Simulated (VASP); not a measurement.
Al27As26 (a cell with a defect): single point with PBE

The system is Al27As26 (a cell with a defect).

```
Al As
1.0
     0.00000    8.49120    8.49120
     8.49120    0.00000    8.49120
     8.49120    8.49120    0.00000
Al As
27 26
Direct
  0.00259 0.00259 0.00259
  0.00259 0.00259 0.32556
  0.99916 0.99916 0.66751
  0.00259 0.32556 0.00259
  0.99913 0.33402 0.33402
  0.99913 0.33402 0.66617
  0.99916 0.66751 0.99916
  0.99913 0.66617 0.33402
  0.99916 0.66751 0.66751
  0.32556 0.00259 0.00259
  0.33402 0.99913 0.33402
  0.33402 0.99913 0.66617
  0.33402 0.33402 0.99913
  0.33333 0.33333 0.33333
  0.33402 0.33402 0.66617
  0.33402 0.66617 0.99913
  0.33402 0.66617 0.33402
  0.33393 0.66647 0.66647
  0.66751 0.99916 0.99916
  0.66617 0.99913 0.33402
  0.66751 0.99916 0.66751
  0.66617 0.33402 0.99913
  0.66617 0.33402 0.33402
  0.66647 0.33393 0.66647
  0.66751 0.66751 0.99916
  0.66647 0.66647 0.33393
  0.66647 0.66647 0.66647
  0.08397 0.08397 0.41354
  0.08397 0.08397 0.75186
  0.08397 0.41354 0.08397
  0.08382 0.41651 0.41651
  0.08397 0.41354 0.75186
  0.08397 0.75186 0.08397
  0.08397 0.75186 0.41354
  0.08416 0.74972 0.74972
  0.41354 0.08397 0.08397
  0.41651 0.08382 0.41651
  0.41354 0.08397 0.75186
  0.41651 0.41651 0.08382
  0.41651 0.41651 0.41651
  0.41683 0.41683 0.74983
  0.41354 0.75186 0.08397
  0.41683 0.74983 0.41683
  0.41683 0.74983 0.74983
  0.75186 0.08397 0.08397
  0.75186 0.08397 0.41354
  0.74972 0.08416 0.74972
  0.75186 0.41354 0.08397
  0.74983 0.41683 0.41683
  0.74983 0.41683 0.74983
  0.74972 0.74972 0.08416
  0.74983 0.74983 0.41683
  0.74972 0.74972 0.74972
```

This cell differs from its parent crystal: atoms taken out, then relaxed in part.

| Item | Value |
| --- | --- |
| Program | VASP 6.6.1 |
| Task | single point |
| Functional | PBE |
| Potentials or basis | VASP PAW PBE potentials, release 64 (Al, As) |
| Cutoff | 400 eV |
| k mesh | 2 × 2 × 2 |
| Occupations | fermi-dirac, width 0.01 eV |
| Spin | collinear spin |
| Dipole correction | no |
| Charge | 1 |
| Further INCAR settings | LREAL = Auto; ALGO = Normal; EDIFF = 1e-06; NBANDS = 142; NELECT = 210.0 |

| Quantity | Value |
| --- | --- |
| Largest force | 0.028 eV/Å |
| Net moment | 0.00 μB per cell |
| Valence electrons inside the program's atomic spheres | Al 0.74, 0.76, 0.77 (each value once); As 2.88, 2.90 (each value once) |

Forces in eV/Å, atoms in the order of the input:
```
Al   0.015  0.015  0.015
Al  -0.015 -0.015  0.015
Al   0.000  0.000  0.000
Al  -0.015  0.015 -0.015
Al  -0.010  0.004  0.004
Al  -0.004  0.010  0.004
Al   0.000  0.000  0.000
Al  -0.004  0.004  0.010
Al   0.000  0.000  0.000
Al   0.015 -0.015 -0.015
Al   0.004 -0.010  0.004
Al   0.010 -0.004  0.004
Al   0.004  0.004 -0.010
Al   0.000  0.000  0.000
Al  -0.004 -0.004 -0.010
Al   0.010  0.004 -0.004
Al  -0.004 -0.010 -0.004
Al  -0.016  0.016  0.016
Al   0.000  0.000  0.000
Al   0.004 -0.004  0.010
Al   0.000  0.000  0.000
Al   0.004  0.010 -0.004
Al  -0.010 -0.004 -0.004
Al   0.016 -0.016  0.016
Al   0.000  0.000  0.000
Al   0.016  0.016 -0.016
Al  -0.016 -0.016 -0.016
As   0.006  0.006  0.003
As  -0.006 -0.006  0.003
As   0.006  0.003  0.006
As   0.003 -0.003 -0.003
As  -0.003 -0.006  0.006
As  -0.006  0.003 -0.006
As  -0.003  0.006 -0.006
As   0.004 -0.004 -0.004
As   0.003  0.006  0.006
As  -0.003  0.003 -0.003
As  -0.006 -0.003  0.006
As  -0.003 -0.003  0.003
As   0.003  0.003  0.003
As   0.000  0.000  0.003
As  -0.006  0.006 -0.003
As   0.000  0.003  0.000
As  -0.003  0.000  0.000
As   0.003 -0.006 -0.006
As   0.006 -0.003 -0.006
As  -0.004  0.004 -0.004
As   0.006 -0.006 -0.003
As   0.003  0.000  0.000
As   0.000 -0.003  0.000
As  -0.004 -0.004  0.004
As   0.000  0.000 -0.003
As   0.004  0.004  0.004
```

Levels at points of the mesh, in eV from the Fermi level:
Spin up:
| k point | band 102 | band 103 | band 104 | band 105 | band 106 | band 107 | band 108 | band 109 |
| --- | --- | --- | --- | --- | --- | --- | --- | --- |
| (0.00, 0.00, 0.00) | -0.79 | -0.25 | -0.25 | -0.25 | 1.74 | 1.74 | 1.74 | 1.87 |
| (0.50, 0.00, 0.00) | -0.58 | -0.58 | -0.41 | -0.41 | 0.68 | 1.57 | 1.57 | 1.98 |
| (0.50, 0.50, 0.00) | -0.66 | -0.51 | -0.47 | -0.44 | 0.62 | 1.36 | 1.43 | 1.43 |
Spin down:
```csv
k point,band 101,band 102,band 103,band 104,band 105,band 106,band 107,band 108,band 109,band 110
"(0.00, 0.00, 0.00)",-0.79,-0.79,-0.25,-0.25,-0.25,1.74,1.74,1.74,1.87,1.87
"(0.50, 0.00, 0.00)",-0.62,-0.58,-0.58,-0.41,-0.41,0.68,1.57,1.57,1.98,1.98
"(0.50, 0.50, 0.00)",-0.66,-0.66,-0.51,-0.47,-0.44,0.62,1.36,1.43,1.43,2.20
```

Run time: 14 min on 4 MPI ranks on Oxide Virtual Turin-like Processor, with other jobs on the host, peak memory 0.88 GiB a rank.

Caveat: the cell carries a net charge on a neutralising background, which shifts energy and pressure; the cell differs from its parent crystal (atoms taken out, then relaxed in part); the cell is charged against a uniform background, so pressure and absolute levels hang on convention.
